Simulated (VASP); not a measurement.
A run of VASP 6.6.1:

Contents of INCAR:

```
SYSTEM = PbI2
PREC = Accurate ; ENCUT = 500
EDIFF = 1E-6 ; ISMEAR = 0
SIGMA = 0.01 ; LREAL = .FALSE.
LASPH = .TRUE. ; NELM = 120
ALGO = Normal ; ISIF = 2
LWAVE = .FALSE. ; LCHARG = .FALSE.
GGA = PE ; NBANDS = 21
GGA_COMPAT = .FALSE.
```

KPOINTS

```
Automatic mesh
0
G
  4 4 3
  0 0 0
```

Contents of POSCAR:

```
PbI2
1.0
    4.5550000000      0.0000000000      0.0000000000
   -2.2775000000      3.9447460000      0.0000000000
    0.0000000000      0.0000000000      6.9770000000
Pb I
1 2
Direct
    0.0000000000      0.0000000000      0.0000000000
    0.3301645615      0.6603291230      0.2650000000
    0.6666666667      0.3333333333      0.7350000000
```

Potentials or basis: VASP PAW PBE potentials, release 64 (Pb_d, I).

Run with:

```sh
$ cat potpaw_PBE.64/Pb_d/POTCAR potpaw_PBE.64/I/POTCAR > POTCAR
$ mpirun -np 1 vasp_std > vasp.out
```

Hardware: 1 thread of AMD EPYC 7R43 64-Core Processor (Zen 3), with other jobs on the host.

Q: Estimate the wall time of this run.

A: It took 66 s on 1 thread of AMD EPYC 7R43 64-Core Processor (Zen 3), on a shared host, peak memory 0.21 GiB. Counts: scf iterations 12, k points 17.
